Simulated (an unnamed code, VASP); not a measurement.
One calculation of C17O, two programs

INCAR

```
SYSTEM = C17O
PREC = Accurate
ENCUT = 520
EDIFF = 1E-6
ISMEAR = 0
SIGMA = 0.05
LREAL = Auto
LASPH = .True.
NELM = 80
ALGO = Normal
ISIF = 2
LWAVE = .False.
LCHARG = .False.
LDIPOL = .True.
IDIPOL = 3
DIPOL = 0.5 0.5 0.311
GGA = PE
IVDW = 12
NBANDS = 52
```

The input KPOINTS:

```
regular mesh
0
Gamma
  6 6 1
  0 0 0
```

File POSCAR:

```
C17O
1.0
    4.9298867130      0.0000000000      0.0000000000
   -0.0081547558      4.4132984516      0.0000000000
    0.0000000000      0.0000000000     23.6650337471
C O
17 1
Direct
    0.3745684085      0.7405378974      0.1690257467
    0.8745684085      0.7405378974      0.1690257467
    0.1243974091      0.6365956441      0.1920114160
    0.6243974091      0.6365956441      0.1920114160
    0.1240513173      0.4291046681      0.2380452569
    0.6240513173      0.4291046681      0.2380452569
    0.3738803179      0.3251624149      0.2610309261
    0.8738803179      0.3251624149      0.2610309261
    0.3735338584      0.1126520408      0.3070664644
    0.8735338584      0.1126520408      0.3070664644
    0.1233638388      0.0072945126      0.3289983678
    0.6233638388      0.0072945126      0.3289983678
    0.1229920122      0.7810454900      0.3748118563
    0.6229920122      0.7810454900      0.3748118563
    0.3728273188      0.6826774530      0.3936201337
    0.8728273188      0.6826774530      0.3936201337
    0.4978273188      1.1826774530      0.5563074149
    0.4978273188      1.1826774530      0.5077125127
```

Input for the unnamed code:

```yaml
crystal:
  lattice:
    - [4.929886713, 0.0, 0.0]
    - [-0.0081547558, 4.4132984516, 0.0]
    - [0.0, 0.0, 23.6650337471]
  atoms:
    - { symbol: C, position: [0.3745684085, 0.7405378974, 0.1690257467] }
    - { symbol: C, position: [0.8745684085, 0.7405378974, 0.1690257467] }
    - { symbol: C, position: [0.1243974091, 0.6365956441, 0.192011416] }
    - { symbol: C, position: [0.6243974091, 0.6365956441, 0.192011416] }
    - { symbol: C, position: [0.1240513173, 0.4291046681, 0.2380452569] }
    - { symbol: C, position: [0.6240513173, 0.4291046681, 0.2380452569] }
    - { symbol: C, position: [0.3738803179, 0.3251624149, 0.2610309261] }
    - { symbol: C, position: [0.8738803179, 0.3251624149, 0.2610309261] }
    - { symbol: C, position: [0.3735338584, 0.1126520408, 0.3070664644] }
    - { symbol: C, position: [0.8735338584, 0.1126520408, 0.3070664644] }
    - { symbol: C, position: [0.1233638388, 0.0072945126, 0.3289983678] }
    - { symbol: C, position: [0.6233638388, 0.0072945126, 0.3289983678] }
    - { symbol: C, position: [0.1229920122, 0.78104549, 0.3748118563] }
    - { symbol: C, position: [0.6229920122, 0.78104549, 0.3748118563] }
    - { symbol: C, position: [0.3728273188, 0.682677453, 0.3936201337] }
    - { symbol: C, position: [0.8728273188, 0.682677453, 0.3936201337] }
    - { symbol: O, position: [0.4978273188, 1.182677453, 0.5077125127] }
    - { symbol: C, position: [0.4978273188, 1.182677453, 0.5563074149] }
basis:
  ecutwfc: 420
kpoints:
  mp_grid: { grid: [6, 6, 1] }
hamiltonian:
  xc: pbe
  pseudopotentials: { kind: paw, paw: { folder: soft_1 } }
  dispersion: d3bj
scf:
  occupations: { method: gaussian, width: 0.05 }
output:
  forces: true
  eigenvalues: true
efield:
  axis: 3
  dipole_correction: true
  ramp_width: 0.04
```

Alike in both runs: task single point; functional PBE; dispersion D3(BJ); k mesh 6 × 6 × 1; occupations gaussian, width 0.05 eV; no spin polarisation.

```csv
,VASP,unnamed code
version,VASP 6.6.1,unnamed code
potentials or method,"VASP PAW PBE potentials, release 64 (C, O)","scalar-relativistic, plane waves, PAW"
plane-wave cutoff (eV),520,420
valence electrons in the cell,74,74
```

The unnamed code gave:

```
gap on the k mesh at the Fermi level (eV) : none
rms of the force components (eV/Å)        : 0.788
```

Problem. Which values does VASP return?

Solution. gap on the k mesh at the Fermi level (eV): none; rms of the force components (eV/Å): 0.737.

A gap of «none» marks a metal or a gap that the smearing closes.

Noted on VASP's run: the standard files for N, O and F lose accuracy on very short bonds.

Run times:

|  | unnamed code | VASP |
| --- | --- | --- |
| wall time | 91 s | not given |
| run on | 1 thread | 1 core |
| processor | Arm Neoverse V2 | Intel Xeon Platinum 8375C (Ice Lake) |
| launch command | `dft run input.yaml --threads 1 --pin off --max-ram 3072MiB --backend cpu --events-out ev --progress --plain --runs-dir out` | `mpirun -np 1 vasp_std > vasp.out` |

Each time is that of a single run on a host shared with other jobs, which can slow it. A run may also have computed things that aren't shown. The unnamed code was a development build. These times show the scale of the cost.
